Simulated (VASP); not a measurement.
Runs of VASP 6.6.1 on AgBr. The structure is that of space group Fm-3m (No. 225), or close to it. The cells are those of the table. 

| cell | smearing | gap on the mesh (eV) | pressure (GPa) |
| --- | --- | --- | --- |
| a = 4.213 Å, angles 60.0°, 2 atoms | gaussian 0.05 eV | (a) | -5.2 |
| a = 4.132 Å, angles 60.0°, 2 atoms | gaussian 0.05 eV | 0.52 | -3.7 |
| a = 4.012 Å, angles 60.0°, 2 atoms | methfessel-paxton 0.02 eV | 0.50 | 0.0 |
| a = 4.212 Å, angles 60.0°, 2 atoms | gaussian 0.05 eV | (b) | -5.2 |
| a = 4.035 Å, angles 60.0°, 2 atoms | gaussian 0.05 eV | 0.50 | -0.9 |

Alike in all rows: task single point; level PBEsol; potentials or basis VASP PAW PBE potentials, release 64 (Ag, Br); no spin polarisation; k mesh 10 × 10 × 10; cutoff (eV) 500.

Fill in the values left out.

(a) 0.56; (b) 0.55.

Caveats: semilocal functionals underestimate gaps, and a narrow one can read as zero; the PAW data sets were made with another functional, which shifts forces and pressure a little; the cell stands under tension (at least some runs).

A k mesh can miss the band edges, and the runs leave out spin-orbit coupling on Ag, Br.

Timing: 5 timed runs behind this (PBEsol single point; inputs of 2 atoms) took 27 to 62 s of wall time each (median 31 s), on one MPI rank of AMD EPYC 7R13 (Zen 3) or AMD EPYC 7R43 (Zen 3). Launch command: `mpirun -np 1 vasp_std > vasp.out`. The hosts were shared with other jobs, which can slow a run.
